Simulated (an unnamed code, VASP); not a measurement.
Pd in VASP and in the unnamed code

```
Pd
1.0
     3.72116   -2.14841    0.00000
     0.00000    4.29683    0.00000
     0.00000    0.00000   23.80000
Pd
2
Direct
  0.66667 0.33333 0.29412
  0.33333 0.66667 0.29412
```

Alike in both runs: task single point; functional PBE; k mesh 6 × 6 × 1; occupations gaussian, width 0.1 eV; collinear spin.

|  | VASP | unnamed code |
| --- | --- | --- |
| version | VASP 6.6.1 | unnamed code |
| potentials or method | VASP PAW PBE potentials, release 64 (Pd), cutoff 400 eV | scalar-relativistic, plane waves, PAW |
| valence electrons in the cell | 20 | 36 |

|  | VASP | unnamed code | unnamed code less VASP |
| --- | --- | --- | --- |
| gap on the k mesh at the Fermi level (eV) | none | none | - |
| net moment per atom (μB) | 0.31 | 0.26 | -0.051 |
| size of the moment on the site where the two differ most (μB) | 0.30 | 0.24 | -0.059 |

Site moments also hang on the region over which each program counts them. A gap of «none» marks a metal or a gap that the smearing closes. The functional is the same, so the differences come from potentials, cutoffs and numerics. VASP's potentials hold 20 valence electrons a cell and the unnamed code's 36, so a difference there can come from the potentials and not from the codes.

Cost of the runs:

- unnamed code: 12 s of wall time on 1 thread of an Arm Neoverse V2, started by `dft run input.yaml --threads 1 --pin off --max-ram 2048MiB --backend cpu --events-out ev --progress --plain --runs-dir out`.

Each time is that of a single run on a host shared with other jobs, which can slow it. A time includes anything else that the run computed. The unnamed code was a development build. These times show the scale of the cost.
